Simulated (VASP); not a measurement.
Input of a VASP 6.6.1 run:

Contents of POSCAR:

```
Cs2AgMoF6
1.0
    0.0000000000      4.5892488263      4.5892488263
    4.5892488263      0.0000000000      4.5892488263
    4.5892488263      4.5892488263      0.0000000000
Cs Ag Mo F
2 1 1 6
Direct
    0.2500000000      0.2500000000      0.2500000000
    0.7500000000      0.7500000000      0.7500000000
    0.5000000000      0.5000000000      0.5000000000
    0.0000000000      0.0000000000      0.0000000000
    0.2276050000      0.2276050000      0.7723950000
    0.2276050000      0.7723950000      0.7723950000
    0.7723950000      0.7723950000      0.2276050000
    0.2276050000      0.7723950000      0.2276050000
    0.7723950000      0.2276050000      0.7723950000
    0.7723950000      0.2276050000      0.2276050000
```

INCAR.step1

```
PREC = Accurate
ENCUT = 520
EDIFF = 1E-6
ISMEAR = 0
SIGMA = 0.05
LREAL = F
LASPH = T
NELM = 200
ALGO = Normal
ISIF = 2
LWAVE = F
LCHARG = T
ISPIN = 2
MAGMOM = 0 0 0 1.72 0.04 0.04 0.04 0.04 0.04 0.04
LMAXMIX = 4
GGA = PE
NBANDS = 58
GGA_COMPAT = F
NEDOS = 2001
LORBIT = 11
KPAR = 4
```

Contents of KPOINTS.step1:

```
Automatic mesh
0
Gamma
  6 6 6
```

The input INCAR.step2:

```
PREC = Accurate
ENCUT = 520
EDIFF = 1E-6
ISMEAR = -5
SIGMA = 0.05
LREAL = F
LASPH = T
NELM = 200
ALGO = Normal
ISIF = 2
LWAVE = F
LCHARG = F
ISPIN = 2
MAGMOM = 0 0 0 1.72 0.04 0.04 0.04 0.04 0.04 0.04
LORBIT = 11
LMAXMIX = 4
GGA = PE
NEDOS = 1001
ICHARG = 11
GGA_COMPAT = F
KPAR = 4
```

File KPOINTS.step2:

```
Automatic mesh
0
Gamma
  9 9 9
```

Potentials or basis: VASP PAW PBE potentials, release 64 (Cs_sv, Ag, Mo_sv, F).

Launch:

```bash
$ cat potpaw_PBE.64/Cs_sv/POTCAR potpaw_PBE.64/Ag/POTCAR potpaw_PBE.64/Mo_sv/POTCAR potpaw_PBE.64/F/POTCAR > POTCAR
$ cp INCAR.step1 INCAR
$ cp KPOINTS.step1 KPOINTS
$ mpirun -np 4 vasp_std > vasp.out
$ cp INCAR.step2 INCAR
$ cp KPOINTS.step2 KPOINTS
$ mpirun -np 4 vasp_std > vasp.out
```

Question: What does it give for the net moment?

Answer: 3.00 μB per cell.

Question: What does it give for the site moments?

Answer: Cs +0.00; Ag -0.00; Mo +2.54; F +0.04 μB.

Cost: the VASP run behind this (10 atoms in its input) took 3.8 min (wall time) on 4 MPI ranks of Intel Xeon Platinum 8488C (Sapphire Rapids). The host was shared with other jobs, which can slow a run.
